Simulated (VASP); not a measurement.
Here is a VASP 6.6.1 calculation.

The input INCAR:

```
SYSTEM = TiSi2
  PREC = Accurate
  ENCUT = 520
  EDIFF = 1E-6
  ISMEAR = 0
  SIGMA = 0.15
  LREAL = .False.
  LASPH = .True.
  NELM = 80
  ALGO = Normal
  ISIF = 2
  LWAVE = .False.
  LCHARG = .False.
  GGA = PE
  NBANDS = 17
```

Contents of KPOINTS:

```
Automatic mesh
0
Gamma
  22 22 22
  0 0 0
```

Contents of POSCAR:

```
TiSi2
1.0
   -1.4856866039      1.6196624479      4.2047460604
    1.4856866039     -1.6196624479      4.2047460604
    1.4856866039      1.6196624479     -4.2047460604
Ti Si
1 2
Direct
    0.0000000000      0.0000000000      0.0000000000
    0.3296402049      0.3296402049      0.0000000000
    0.6703597951      0.6703597951      0.0000000000
```

Potentials or basis: VASP PAW PBE potentials, release 64 (Ti_sv, Si).

Run with:

```bash
$ cat potpaw_PBE.64/Ti_sv/POTCAR potpaw_PBE.64/Si/POTCAR > POTCAR
$ mpirun -np 1 vasp_std > vasp.out
```

(1) Estimate the pressure.

(2) Estimate the band gap on the k mesh.

Results:

(1) 8.3 GPa.

(2) zero (bands 10 and 11 overlap by 2.32 eV).

Caveat: the cell differs from its parent crystal (strain -0.0500 x Voigt [0, 1, 0, 0, 0, 0]); the stress differs along the axes, from 5 to 14 GPa.

Cost: the PBE single point behind this (3 atoms in its input) needed 9.2 min on one MPI rank of Intel Xeon 6975P-C (Granite Rapids). The host was shared with other jobs.
